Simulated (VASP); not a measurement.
Set up this calculation in VASP 6.6.1, as the native input.

```
Task                   : single point
Functional             : PBE
Potentials or basis    : VASP PAW PBE potentials, release 64 (Nb_sv, Te)
Cutoff                 : 500 eV
k mesh                 : 16 × 16 × 16
Occupations            : gaussian, width 0.1 eV
Spin                   : no spin polarisation
Dipole correction      : no
Further INCAR settings : ALGO = Normal; EDIFF = 1e-06; NBANDS = 16
```

The structure of NbTe lies in POSCAR:

```
NbTe
1.0
    0.0000000000      2.8488507370      2.8488507370
    2.8488507370      0.0000000000      2.8488507370
    2.8488507370      2.8488507370      0.0000000000
Nb Te
1 1
Direct
    0.0000000000      0.0000000000      0.0000000000
    0.5000000000      0.5000000000      0.5000000000
```

The cell was generated, and may not be a known phase.

These files were run (other wordings do the same):

INCAR

```
PREC     = Accurate       # precision mode
ENCUT    = 500            # plane-wave cutoff, eV
EDIFF    = 1E-6           # SCF threshold, eV
ISMEAR   = 0              # smearing method
SIGMA    = 0.1            # smearing width, eV
LREAL    = F              # projectors in reciprocal space
LASPH    = T              # aspherical terms in the spheres
NELM     = 120            # most SCF steps
ALGO     = Normal         # electronic algorithm
ISIF     = 2              # what is computed and relaxed
LWAVE    = F              # write WAVECAR
LCHARG   = T              # write CHGCAR
GGA      = PE             # functional
LELF     = T              # ELF
LVHAR    = T            
NBANDS   = 16             # bands
GGA_COMPAT= F
```

KPOINTS

```
regular mesh
0
Gamma
  16 16 16
```

Potentials or basis: VASP PAW PBE potentials, release 64 (Nb_sv, Te).

The run is started by

```sh
$ cat potpaw_PBE.64/Nb_sv/POTCAR potpaw_PBE.64/Te/POTCAR > POTCAR
$ mpirun -np 1 vasp_std > vasp.out
```

It gave:

```yaml
Pressure: -0.2 GPa
Band_gap_on_the_k_mesh: zero (an odd number of electrons rules out a gap without spin polarisation)
```

Caveat: spin-orbit coupling is left out, which moves the levels of the heavy elements; an odd number of electrons without spin polarisation forces a metal; a magnetic or distorted state may lie lower.

Wall time 2.2 min on 1 thread of Intel Xeon 8481C (shared host), peak memory 0.25 GiB.
